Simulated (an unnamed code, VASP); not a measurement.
## Two plane-wave programs on W3C

```
W C
1.0
     2.73176    0.00000    0.00000
    -0.91059    2.57552    0.00000
     0.00000    0.00000   21.31585
W C
3 1
Direct
  0.50000 0.50000 0.18765
  0.00000 0.00000 0.28889
  0.50000 0.50000 0.39013
  0.83333 0.83333 0.58388
```

Alike in both runs: task single point; functional PBEsol; k mesh 10 × 10 × 1; occupations gaussian, width 0.1 eV; no spin polarisation.

```csv
,VASP,unnamed code
version,VASP 6.6.1,unnamed code
potentials or method,"VASP PAW PBE potentials, release 64 (W_sv, C)","scalar-relativistic, plane waves, PAW"
plane-wave cutoff (eV),520,420
valence electrons in the cell,46,46
```

|  | VASP | unnamed code | unnamed code less VASP |
| --- | --- | --- | --- |
| gap on the k mesh at the Fermi level (eV) | none | none | - |
| rms of the force components (eV/Å) | 0.111 | 0.101 | -0.0095 |

VASP's potentials were made for PBE, not for PBEsol. Atom by atom the forces differ by 0.016 eV/Å (rms over components). A gap of «none» marks a metal or a gap that the smearing closes.

Neither program's run includes spin-orbit coupling.

Time and hardware:

- unnamed code: 14 s of wall time on 1 thread of an Intel Xeon Platinum 8375C (Ice Lake), started by `dft run input.yaml --threads 1 --pin off --max-ram 3072MiB --backend cpu --events-out ev --progress --plain --runs-dir out`.

Each run was timed once on a shared host, so it is rough. A time includes anything else that the run computed. The unnamed code was a development build.
